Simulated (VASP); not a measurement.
A run of VASP 6.6.1 is set up as follows.

POSCAR

```
Si
1.0
    0.0000000000      2.7221160715      2.7221160715
    2.7221160715      0.0000000000      2.7221160715
    2.7221160715      2.7221160715      0.0000000000
Si
2
Direct
    0.0000000000      0.0000000000      0.0000000000
    0.2500000000      0.2500000000      0.2500000000
```

The input INCAR.step1:

```
SYSTEM = Si
ALGO = Normal
EDIFF = 1E-5
ENCUT = 550
GGA = PE
GGA_COMPAT = .False.
ISMEAR = 0
LASPH = .True.
LCHARG = .False.
LREAL = .False.
LWAVE = .True.
NBANDS = 11
NELM = 120
PREC = Accurate
SIGMA = 0.02
```

Contents of INCAR.step2:

```
SYSTEM = Si
ALGO = Normal
EDIFF = 1E-6
ENCUT = 550
GGA_COMPAT = .False.
ISIF = 2
ISMEAR = 0
ISTART = 1
LASPH = .True.
LCHARG = .False.
LMIXTAU = .True.
LREAL = .False.
LWAVE = .False.
METAGGA = R2SCAN
NBANDS = 11
NELM = 120
PREC = Accurate
SIGMA = 0.02
```

KPOINTS

```
k-points
0
Gamma
  10 10 10
  0 0 0
```

Potentials or basis: VASP PAW PBE potentials, release 64 (Si).

Run with:

```sh
$ cat potpaw_PBE.64/Si/POTCAR > POTCAR
$ cp INCAR.step1 INCAR
$ mpirun -np 1 vasp_std > vasp.out
$ cp INCAR.step2 INCAR
$ mpirun -np 1 vasp_std > vasp.out
```

Task: What does it give for the pressure?

Result: -0.2 GPa.

Task: Predict the band gap on the k mesh.

Result: 0.79 eV (least direct gap 2.76 eV).

Caveat: the PAW data sets were made with another functional, which shifts forces and pressure a little. A k mesh can miss the band edges.

Time and hardware: the r2SCAN single point behind this (2 atoms in its input) needed 2.7 min of wall time on one MPI rank of Intel Xeon 8481C. The host was shared, so the time is rough.
